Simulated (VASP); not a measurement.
# LiNbO3 (P1) in VASP: notebook

The runs below take LiNbO3 through single point, with PBE.

Everything below comes from runs of VASP 6.6.1. Logs are shortened: lines on timing, memory, paths and dates and some standing lists are left out, and cuts for length are marked.

## 1. The cell of the first run

The typed cell holds 10 atoms: a = 5.114 Å, b = 5.114 Å, c = 5.461 Å, α = 117.92°, β = 117.92°, γ = 60.00°.

## 2. Single point, PBE

INCAR reads:

```
ALGO     = Normal         # electronic algorithm
EDIFF    = 1E-6           # SCF threshold, eV
ENCUT    = 520            # plane-wave cutoff, eV
GGA      = PE             # functional
ISIF     = 2              # what is computed and relaxed
ISMEAR   = -1             # smearing method
LASPH    = T              # aspherical terms in the spheres
LCHARG   = F              # write CHGCAR
LREAL    = F              # projectors in reciprocal space
LWAVE    = F              # write WAVECAR
NBANDS   = 45             # bands
NELM     = 100            # most SCF steps
PREC     = Accurate       # precision mode
SIGMA    = 0.1            # smearing width, eV
```

KPOINTS reads:

```
k-points
0
Gamma
  4 4 3
```

POSCAR reads:

```
LiNbO3
1.0
    2.5568160000      4.4285350000      0.0000000000
   -2.5568160000      4.4285350000      0.0000000000
    0.0000000000     -2.9523570000      4.5940510000
O Li Nb
6 2 2
Direct
    0.1473506125      0.3590447665      0.2566497412
    0.7357780311      0.1503240915      0.2423525555
    0.3726413808      0.7274518169      0.2503370119
    0.2374266113      0.8809844582      0.7556703223
    0.8836255748      0.6263759331      0.7407778016
    0.6313581032      0.2399130403      0.7523547301
    0.3139251223      0.3273738804      0.9314981484
    0.7925847287      0.8039441695      0.4115254707
    0.0231385645      0.0195016192      0.0603489165
    0.5163269488      0.5228276121      0.5609685221
```

Potentials or basis: VASP PAW PBE potentials, release 64 (O, Li_sv, Nb_sv).

Launch:

```bash
cat potpaw_PBE.64/O/POTCAR potpaw_PBE.64/Li_sv/POTCAR potpaw_PBE.64/Nb_sv/POTCAR > POTCAR
mpirun -np 1 vasp_std > vasp.out
```

OUTCAR:

```text
EDIFF = 1E-6
   ENCUT = 520
   GGA = PE
   ISIF = 2
   ISMEAR = -1
   LASPH = T
   LREAL = F
   NELM = 100
   PREC = Accurate

 ion  position               nearest neighbor table
   1  0.147  0.359  0.257-   9 1.81  10 2.09   8 2.17   7 2.22
   2  0.736  0.150  0.242-   9 1.83   7 2.10  10 2.12   8 2.20
   3  0.373  0.727  0.250-   9 1.88   7 2.02  10 2.06   8 2.07
   4  0.237  0.881  0.756-  10 1.87   9 2.07   7 2.19   8 2.25
   5  0.884  0.626  0.741-  10 1.88   7 2.06   9 2.14   8 2.14
   6  0.631  0.240  0.752-  10 1.88   7 2.04   9 2.12   8 2.20
   7  0.314  0.327  0.931-   3 2.02   6 2.04   5 2.06   2 2.10   4 2.19   1 2.22
   8  0.793  0.804  0.412-   3 2.07   5 2.14   1 2.17   6 2.20   2 2.20   4 2.25
   9  0.023  0.020  0.060-   1 1.81   2 1.83   3 1.88   4 2.07   6 2.12   5 2.14
  10  0.516  0.523  0.561-   4 1.87   6 1.88   5 1.88   3 2.06   1 2.09   2 2.12

  LATTYP: Found a trigonal (rhomboedric) cell.
 ALAT       =     5.4609261244
 COS(alpha) =     0.5615739573

  Lattice vectors:

 A1 = (   2.5568160000,   1.4761780000,   4.5940510000)
 A2 = (  -2.5568160000,   1.4761780000,   4.5940510000)
 A3 = (   0.0000000000,  -2.9523570000,   4.5940510000)

Analysis of symmetry for initial positions (statically):
=====================================================================
 Subroutine PRICEL returns:
 Original cell was already a primitive cell.

 Routine SETGRP: Setting up the symmetry group for a
 trigonal (rhombohedral) supercell.

 Subroutine GETGRP returns: Found  1 space group operations
 (whereof  1 operations were pure point group operations)
 out of a pool of 12 trial point group operations.

The static configuration has the point symmetry C_1 .

Analysis of symmetry for dynamics (positions and initial velocities):
=====================================================================
 Subroutine PRICEL returns:
 Original cell was already a primitive cell.

 Routine SETGRP: Setting up the symmetry group for a
 trigonal (rhombohedral) supercell.

 Subroutine GETGRP returns: Found  1 space group operations
 (whereof  1 operations were pure point group operations)
 out of a pool of 12 trial point group operations.

The dynamic configuration has the point symmetry C_1 .

 Subroutine INISYM returns: Found  1 space group operations
 (whereof  1 operations are pure point group operations),
[... 140 lines left out ...]
   ISIF   =      2    stress and relaxation
   ISYM   =      2    0-nonsym 1-usesym 2-fastsym
   POTIM  = 0.5000    time-step for ionic-motion
   TEBEG  =    0.0;   TEEND  =   0.0 temperature during run
   PSTRESS=    0.0 pullay stress
   NELECT =      68.0000    total number of electrons
   NUPDOWN=      -1.0000    fix difference up-down
   EMIN   =  10.00;   EMAX   =-10.00  energy-range for DOS
   EFERMI =   0.00;   METHOD = LEGACY
   ISMEAR =    -1;   SIGMA  =   0.10  broadening in eV -4-tet -1-fermi 0-gaus
   EFERMI_NEDOS =   21; number of points for ismear=-14 and -15
   IALGO  =     38    algorithm
   IMIX   =      4    mixing-type and parameters
     AMIX     =   0.40;   BMIX     =  1.00
     AMIX_MAG =   1.60;   BMIX_MAG =  1.00
  volume/ion in A,a.u.               =      10.40        70.21
  Fermi-wavevector in a.u.,A,eV,Ry     =   1.420745  2.684818 27.463567  2.018515
  Thomas-Fermi vector in A             =   2.541628
   LORBIT       =      0    0 simple, 1 ext, 2 COOP (PROOUT), +10 PAW based schemes
   GGA     = PE    functional components
   LHFCALC =     F    Hartree Fock is set to
   AEXX    =    0.0000 exact exchange contribution
   IVDW    =     0    specifies the selected vdW correction
   LEPSILON=     F    determine dielectric tensor
   LRPA    =     F    only Hartree local field effects (RPA)
 non-spin polarized calculation
  energy-cutoff  :      520.00
  volume of cell :      104.04
 maximum number of plane-waves:      2822
 NGX is ok and might be reduce to    40
   NGX = 19   NGY = 19   NGZ = 21

 number of electron      67.9999995 magnetization

 Free energy of the ion-electron system (eV)
  ---------------------------------------------------
  ext. energy  EPLUGINS =         0.00000000
  ---------------------------------------------------
  free energy    TOTEN  =       -79.67350757 eV

  energy without entropy =      -79.67350754  energy(sigma->0) =      -79.67350755

 E-fermi :   5.6422     XC(G=0): -10.8787

 val. band max:        3.7988957591   @ k =   0.0000   0.0000   0.0000
 cond. band min:       7.4520866497   @ k =   0.0000   0.0000   0.0000
 fundamental gap:      3.6531908906
 Fermi energy:         5.6422326547

 k-point     1 :       0.0000    0.0000    0.0000
  band No.  band energies     occupation
      1     -50.2968      2.00000
      2     -50.2029      2.00000
      3     -39.1296      2.00000
      4     -38.6746      2.00000
      5     -26.6576      2.00000
      6     -26.6326      2.00000
[... 1141 lines left out ...]
     44      13.4414      0.00000
     45      14.2395      0.00000

 [... further k-points ...]

------------------------ aborting loop because EDIFF is reached ----------------------------------------

  FORCE on cell =-STRESS in cart. coord.  units (eV):
  Direction    XX          YY          ZZ          XY          YZ          ZX
  --------------------------------------------------------------------------------------
  -------------------------------------------------------------------------------------
  Total        7.5829382      8.5972294      7.0938109     -0.3970382      0.1270741     -0.6922072
  in kB      116.7784575    132.3987036    109.2458193     -6.1144523      1.9569615    -10.6601016
  external PRESSURE =     119.4743268 kB  Pullay stress =       0.0000000 kB

 VOLUME and BASIS-vectors are now :
 -----------------------------------------------------------------------------
  energy-cutoff  :      520.00
  volume of cell :      104.04
      direct lattice vectors                 reciprocal lattice vectors
     2.556816000  4.428535000  0.000000000     0.195555722  0.112904155  0.072557612
    -2.556816000  4.428535000  0.000000000    -0.195555722  0.112904155  0.072557612
     0.000000000 -2.952357000  4.594051000     0.000000000  0.000000000  0.217672812

 POSITION                                       TOTAL-FORCE (eV/Angst)
 -----------------------------------------------------------------------------------
     -0.54126      1.48487      1.17906        -1.012818      1.296316      0.607928
      1.49690      3.20862      1.11338        -0.056939     -1.476190      0.624976
     -0.90718      4.13272      1.15006         0.079329      0.511344     -0.011293
     -1.64546      2.72191      3.47159        -0.067139      0.526494     -0.280898
      0.65774      4.50005      3.40317         0.083789     -0.225920      0.174201
      1.00085      1.63723      3.45636         0.097167     -0.161405     -0.133606
     -0.03439      0.08990      4.27935         0.138752     -0.195995     -0.340750
     -0.02904      5.85531      1.89057         0.053179      0.027820      0.041983
      0.00930      0.01066      0.27725         0.390395     -0.714721     -1.239508
     -0.01662      2.94575      2.57712         0.294286      0.412258      0.556968
 -----------------------------------------------------------------------------------
    total drift:                               -0.000823     -0.000351     -0.000478

  FREE ENERGIE OF THE ION-ELECTRON SYSTEM (eV)
  ---------------------------------------------------
  free  energy   TOTEN  =       -79.6735075678 eV

  energy  without entropy=      -79.6735075400  energy(sigma->0) =      -79.67350755
```

OSZICAR:

```text
N       E                     dE             d eps       ncg     rms          rms(c)
DAV:   1     0.736802412984E+03    0.73680E+03   -0.36525E+04  2340   0.159E+03
DAV:   2    -0.296446552801E+02   -0.76645E+03   -0.74007E+03  2962   0.556E+02
DAV:   3    -0.915578682778E+02   -0.61913E+02   -0.61395E+02  3488   0.144E+02
DAV:   4    -0.970545009678E+02   -0.54966E+01   -0.54820E+01  4128   0.387E+01
DAV:   5    -0.973287115520E+02   -0.27421E+00   -0.27412E+00  3528   0.650E+00    0.282E+01
DAV:   6    -0.796083880369E+02    0.17720E+02   -0.74945E+01  3408   0.538E+01    0.907E+00
DAV:   7    -0.796413143023E+02   -0.32926E-01   -0.71050E+00  3672   0.151E+01    0.574E+00
DAV:   8    -0.796626099231E+02   -0.21296E-01   -0.74020E-01  3704   0.574E+00    0.157E+00
DAV:   9    -0.796684981264E+02   -0.58882E-02   -0.91692E-02  3460   0.226E+00    0.811E-01
DAV:  10    -0.796723292524E+02   -0.38311E-02   -0.17954E-02  2976   0.980E-01    0.244E-01
DAV:  11    -0.796733835959E+02   -0.10543E-02   -0.34370E-03  3614   0.444E-01    0.656E-02
DAV:  12    -0.796734464959E+02   -0.62900E-04   -0.32323E-04  3120   0.129E-01    0.331E-02
DAV:  13    -0.796734934980E+02   -0.47002E-04   -0.68189E-05  2987   0.620E-02    0.171E-02
DAV:  14    -0.796735060360E+02   -0.12538E-04   -0.18687E-05  3560   0.285E-02    0.832E-03
DAV:  15    -0.796735077087E+02   -0.16727E-05   -0.28434E-06  2089   0.910E-03    0.479E-03
DAV:  16    -0.796735075678E+02    0.14096E-06   -0.60612E-07  1560   0.692E-03
   1 F= -.79673508E+02 E0= -.79673508E+02  d E =-.278041E-07
```

It took 2.4 min on 1 thread of Intel Xeon Platinum 8375C at 2.90GHz (Ice Lake), shared host; peak memory 0.3 GiB.

What came out:

| Property | Result |
| --- | --- |
| Free energy | -79.6735 eV |
| Largest force | 1.754 eV/Å |
| Band gap on the k mesh | 3.65 eV, direct |

Forces in eV/Å, atoms in the order of the input:
```
O   -1.013  1.296  0.608
O   -0.057 -1.476  0.625
O    0.079  0.511 -0.011
O   -0.067  0.526 -0.281
O    0.084 -0.226  0.174
O    0.097 -0.161 -0.134
Li   0.139 -0.196 -0.341
Li   0.053  0.028  0.042
Nb   0.390 -0.715 -1.240
Nb   0.294  0.412  0.557
```

Caveat: the k points lie up to 0.46 Å⁻¹ apart; the cutoff is under 1.25 times the usual one of these potentials, so pressure, stress and relaxed cells hold a basis-set (Pulay) error; forces of over 1 eV/Å act on the atoms, so gaps and moduli don't describe the material at rest.

## 3. Single point, PBE

INCAR reads:

```
SYSTEM = LiNbO3
PREC     = Accurate       ! precision mode
ENCUT    = 520            ! plane-wave cutoff, eV
EDIFF    = 1E-6           ! SCF threshold, eV
ISMEAR   = -1             ! smearing method
SIGMA    = 0.1            ! smearing width, eV
LREAL    = .False.        ! projectors in reciprocal space
LASPH    = .True.         ! aspherical terms in the spheres
NELM     = 100            ! most SCF steps
ALGO     = Normal         ! electronic algorithm
ISIF     = 2              ! what is computed and relaxed
LWAVE    = .False.        ! write WAVECAR
LCHARG   = .False.        ! write CHGCAR
GGA      = PE             ! functional
NBANDS   = 45             ! bands
```

KPOINTS reads:

```
regular mesh
0
Gamma
  4 4 3
  0 0 0
```

POSCAR reads:

```
LiNbO3
1.0
    2.5552650000      4.4258500000      0.0000000000
   -2.5552650000      4.4258500000      0.0000000000
    0.0000000000     -2.9505660000      4.5912650000
O Li Nb
6 2 2
Direct
    0.1536357990      0.3602104595      0.2621288468
    0.7309996157      0.1558533980      0.2449483966
    0.3723568956      0.7209770975      0.2517236535
    0.2373913855      0.8812702004      0.7558635801
    0.8833745274      0.6256850118      0.7382614595
    0.6351120491      0.2376307703      0.7542304790
    0.3157718361      0.3356468784      0.9377280553
    0.7908633611      0.8022676577      0.4120890430
    0.0248463452      0.0184380079      0.0590778358
    0.5157800045      0.5250874541      0.5615940269
```

Potentials or basis: VASP PAW PBE potentials, release 64 (O, Li_sv, Nb_sv).

Launch:

```bash
cat potpaw_PBE.64/O/POTCAR potpaw_PBE.64/Li_sv/POTCAR potpaw_PBE.64/Nb_sv/POTCAR > POTCAR
mpirun -np 1 vasp_std > vasp.out
```

Wall time 2.6 min (1 thread of Intel Xeon Platinum 8375C at 2.90GHz (Ice Lake), shared host); peak memory 0.29 GiB.

It converged, with:

```
Free energy            : -79.6132 eV
Largest force          : 1.190 eV/Å
Band gap on the k mesh : 3.52 eV, direct
```

Forces on the atoms (eV/Å):
```
O   -0.889  0.370  0.080
O    0.825 -0.839  0.103
O   -0.570  0.983 -0.352
O   -0.329  0.447  0.041
O    0.155  0.066  0.500
O    0.032 -0.100 -0.074
Li   0.260 -0.278 -0.445
Li   0.037  0.085  0.053
Nb  -0.275 -0.845 -0.605
Nb   0.756  0.110  0.700
```

Levels at points of the mesh, in eV from the valence-band top:
| k point | band 31 | band 32 | band 33 | band 34 | band 35 | band 36 | band 37 | band 38 |
| --- | --- | --- | --- | --- | --- | --- | --- | --- |
| (0.00, 0.00, 0.00) | -0.68 | -0.39 | -0.05 | 0.00 | 3.52 | 3.65 | 4.15 | 5.29 |
| (0.50, 0.00, 0.00) | -0.41 | -0.37 | -0.28 | -0.23 | 3.85 | 3.94 | 4.60 | 4.86 |
| (0.00, 0.50, 0.00) | -0.43 | -0.28 | -0.23 | -0.21 | 3.89 | 3.91 | 4.72 | 4.83 |
| (0.50, 0.50, 0.00) | -0.91 | -0.57 | -0.39 | -0.12 | 3.74 | 4.27 | 4.66 | 4.88 |

Caveat: the k points lie up to 0.46 Å⁻¹ apart; the cutoff is under 1.25 times the usual one of these potentials, so pressure, stress and relaxed cells hold a basis-set (Pulay) error; forces of over 1 eV/Å act on the atoms, so gaps and moduli don't describe the material at rest. Expect the measured gap to be larger: semilocal functionals such as PBE lack the derivative discontinuity.
